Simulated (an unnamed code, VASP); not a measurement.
**Two plane-wave programs on Ge**

POSCAR

```
Ge
1.0
    0.0000000000      0.0000000000     -2.6462165267
    2.7735418769      0.0000000000      0.0000000000
    0.0000000000     -5.1009774123      0.0000000000
Ge
2
Direct
    0.0000000000      0.6442199245      0.0000000000
    0.0000000000     -0.1442199245      0.5000000000
```

Contents of INCAR.step1:

```
SYSTEM = Ge
PREC = Accurate
ENCUT = 520
ISMEAR = 0
SIGMA = 0.15
LREAL = .False.
LASPH = .True.
NELM = 80
NBANDS = 21
GGA = PE
ALGO = Normal
EDIFF = 1E-4
LWAVE = .True.
LCHARG = .False.
```

File INCAR.step2:

```
SYSTEM = Ge
PREC = Accurate
ENCUT = 520
EDIFF = 1E-7
ISMEAR = 0
SIGMA = 0.15
LREAL = .False.
LASPH = .True.
NELM = 80
ALGO = Normal
ISIF = 2
LWAVE = .False.
LCHARG = .False.
METAGGA = R2SCAN
LMIXTAU = .True.
NBANDS = 21
ISTART = 1
```

KPOINTS

```
regular mesh
0
Gamma
  22 22 12
  0 0 0
```

Input for the unnamed code:

```yaml
crystal:
  lattice:
    - [0.0, 0.0, -2.6462165267]
    - [2.7735418769, 0.0, 0.0]
    - [0.0, -5.1009774123, 0.0]
  atoms:
    - { symbol: Ge, position: [0.0, 0.6442199245, 0.0] }
    - { symbol: Ge, position: [0.0, -0.1442199245, 0.5] }
basis:
  ecutwfc: 500
kpoints:
  mp_grid: { grid: [22, 22, 12] }
hamiltonian:
  xc: r2scan
scf:
  occupations: { method: gaussian, width: 0.15 }
output:
  forces: true
  stress: true
  eigenvalues: true
```

Change from the starting cell: mode 1 (-45.9 1/cm) frozen in, largest displacement -0.400 Å.

Alike in both runs: task single point; functional r2SCAN; k mesh 22 × 22 × 12; occupations gaussian, width 0.15 eV; no spin polarisation.

|  | VASP | unnamed code |
| --- | --- | --- |
| version | VASP 6.6.1 | unnamed code |
| potentials or method | VASP PAW PBE potentials, release 64 (Ge_d) | scalar-relativistic, plane waves, PAW |
| plane-wave cutoff (eV) | 520 | 500 |
| valence electrons in the cell | 28 | 28 |

The unnamed code gave:

- gap on the k mesh at the Fermi level (eV): none
- pressure (GPa): 1.9
- traceless stress, the component that is largest in VASP (GPa): 2.99
- rms of the force components (eV/Å): 0.018

Estimate VASP's values.

gap on the k mesh at the Fermi level (eV): none; pressure (GPa): 1.7; traceless stress, the component that is largest in VASP (GPa): 2.97; rms of the force components (eV/Å): 0.017.

VASP's potentials were made for PBE, not for r2SCAN. Atom by atom the forces differ by 0.000 eV/Å (rms over components). A gap of «none» marks a metal or a gap that the smearing closes.

How long it took:

- unnamed code: 41 s of wall time on 2 threads of an Arm Neoverse V1, started by `dft run input.yaml --threads 2 --pin off --max-ram 5120MiB --backend cpu --events-out ev --progress --plain --runs-dir out`.

Each time is that of a single run on a shared host, so it is rough. A run may also have computed things that aren't shown. The unnamed code was a development build.
